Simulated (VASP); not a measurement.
Runs of VASP 6.6.1 on CsBr. The structure is that of space group Fm-3m (No. 225), or close to it. The cells are those of the table. 

```csv
level,potentials or basis,cell,gap on the mesh (eV),pressure (GPa)
revPBE,"VASP PAW PBE potentials, release 64 (Cs_sv, Br)","a = 5.376 Å, angles 60.0°, 2 atoms",4.35,0.0
LDA,"VASP PAW LDA potentials, release 64 (Cs_sv, Br)","a = 4.968 Å, angles 60.0°, 2 atoms",4.24,0.1
RPBE,"VASP PAW PBE potentials, release 64 (Cs_sv, Br)","a = 5.402 Å, angles 60.0°, 2 atoms",4.30,0.0
PBE,"VASP PAW PBE potentials, release 64 (Cs_sv, Br)","a = 5.224 Å, angles 60.0°, 2 atoms",(b),0.0
BLYP,"VASP PAW PBE potentials, release 64 (Cs_sv, Br)","a = 5.346 Å, angles 60.0°, 2 atoms",(a),0.0
PBEsol,"VASP PAW PBE potentials, release 64 (Cs_sv, Br)","a = 5.088 Å, angles 60.0°, 2 atoms",4.32,0.0
```

Alike in all rows: task single point; no spin polarisation; k mesh 6 × 6 × 6; cutoff (eV) 500; smearing fermi-dirac 0.05 eV.

Q: Fill in the values left out.

A: (a) 4.09; (b) 4.26.

Caveats: spin-orbit coupling is left out, which moves the levels of the heavy elements; the PAW data sets were made with another functional, which shifts forces and pressure a little (at least some runs).

A k mesh can miss the band edges, and the runs leave out spin-orbit coupling on Br, Cs.

Wall-clock times with 2 atoms in the input: LDA single point, 16 s; PBE single point, 23 s; PBEsol single point, 24 s; RPBE single point, 24 s; revPBE single point, 28 s; BLYP single point, 39 s. They ran on one MPI rank of AMD EPYC 7R13 (Zen 3). Launch command: `mpirun -np 1 vasp_std > vasp.out`. Each time covers all that its run computed. The hosts were shared with other jobs.
